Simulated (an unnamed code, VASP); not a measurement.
**InGaAs2: VASP beside the unnamed code**

File POSCAR:

```
InGaAs2
1.0
    4.1568441023      0.0000000000      0.0000000000
    0.0000000000      4.1568441023      0.0000000000
    0.0000000000      0.0000000000      6.1592658789
In Ga As
1 1 2
Direct
    0.0000000000      0.0000000000      0.5000000000
    0.5000000000      0.5000000000      0.0000000000
    0.5000000000      0.0000000000      0.7684750000
    0.0000000000      0.5000000000      0.2315250000
```

Contents of INCAR.step1:

```
PREC     = Accurate       # precision mode
ENCUT    = 520            # plane-wave cutoff, eV
ISMEAR   = 0              # smearing method
SIGMA    = 0.03           # smearing width, eV
LREAL    = F              # projectors in reciprocal space
LASPH    = T              # aspherical terms in the spheres
NELM     = 60             # most SCF steps
NBANDS   = 26             # bands
GGA      = PE             # functional
ALGO     = Normal         # electronic algorithm
EDIFF    = 1E-4           # SCF threshold, eV
LWAVE    = T              # write WAVECAR
LCHARG   = F              # write CHGCAR
```

File INCAR.step2:

```
PREC     = Accurate       # precision mode
ENCUT    = 520            # plane-wave cutoff, eV
EDIFF    = 1E-6           # SCF threshold, eV
ISMEAR   = 0              # smearing method
SIGMA    = 0.03           # smearing width, eV
LREAL    = F              # projectors in reciprocal space
LASPH    = T              # aspherical terms in the spheres
NELM     = 60             # most SCF steps
ALGO     = Normal         # electronic algorithm
ISIF     = 2              # what is computed and relaxed
LWAVE    = F              # write WAVECAR
LCHARG   = F              # write CHGCAR
METAGGA  = R2SCAN         # meta-GGA
LMIXTAU  = T            
NBANDS   = 26             # bands
ISTART   = 1
```

KPOINTS

```
Automatic mesh
0
Gamma
  10 10 6
```

Input for the unnamed code:

```yaml
crystal:
  lattice:
    - [4.1568441023, 0.0, 0.0]
    - [0.0, 4.1568441023, 0.0]
    - [0.0, 0.0, 6.1592658789]
  atoms:
    - { symbol: In, position: [0.0, 0.0, 0.5] }
    - { symbol: Ga, position: [0.5, 0.5, 0.0] }
    - { symbol: As, position: [0.5, 0.0, 0.768475] }
    - { symbol: As, position: [0.0, 0.5, 0.231525] }
basis:
  ecutwfc: 500
kpoints:
  mp_grid: { grid: [10, 10, 6] }
hamiltonian:
  xc: r2scan
scf:
  occupations: { method: gaussian, width: 0.03 }
output:
  forces: true
  stress: true
  eigenvalues: true
```

Alike in both runs: task single point; functional r2SCAN; k mesh 10 × 10 × 6; occupations gaussian, width 0.03 eV; no spin polarisation.

|  | VASP | unnamed code |
| --- | --- | --- |
| version | VASP 6.6.1 | unnamed code |
| potentials or method | VASP PAW PBE potentials, release 64 (In_d, Ga_d, As) | scalar-relativistic, plane waves, PAW |
| plane-wave cutoff (eV) | 520 | 500 |
| valence electrons in the cell | 36 | 56 |

|  | VASP | unnamed code | unnamed code less VASP |
| --- | --- | --- | --- |
| gap on the k mesh at the Fermi level (eV) | none | none | - |
| pressure (GPa) | -2.4 | -2.4 | -0.03 |
| traceless stress, the component that is largest in VASP (GPa) | -1.38 | -1.37 | +0.012 |
| rms of the force components (eV/Å) | 0.021 | 0.023 | +0.0014 |

VASP's potentials were made for PBE, not for r2SCAN. Atom by atom the forces differ by 0.001 eV/Å (rms over components). A gap of «none» marks a metal or a gap that the smearing closes. The functional is the same, so the differences come from potentials, cutoffs and numerics. VASP's potentials hold 36 valence electrons a cell and the unnamed code's 56, so a difference there can come from the potentials and not from the codes.

Time and hardware:

|  | VASP | unnamed code |
| --- | --- | --- |
| wall time | not given | 17 s |
| run on | 1 core | 1 thread |
| processor | Intel Xeon 6975P-C (Granite Rapids) | AMD EPYC 9R45 (Zen 5) |
| launch command | `mpirun -np 1 vasp_std > vasp.out` | `dft run input.yaml --threads 1 --pin off --max-ram 2560MiB --backend cpu --events-out ev --progress --plain --runs-dir out` |

Each run was timed once on a shared host, so it is rough. A time includes anything else that the run computed. The unnamed code was a development build. These times show the scale of the cost.
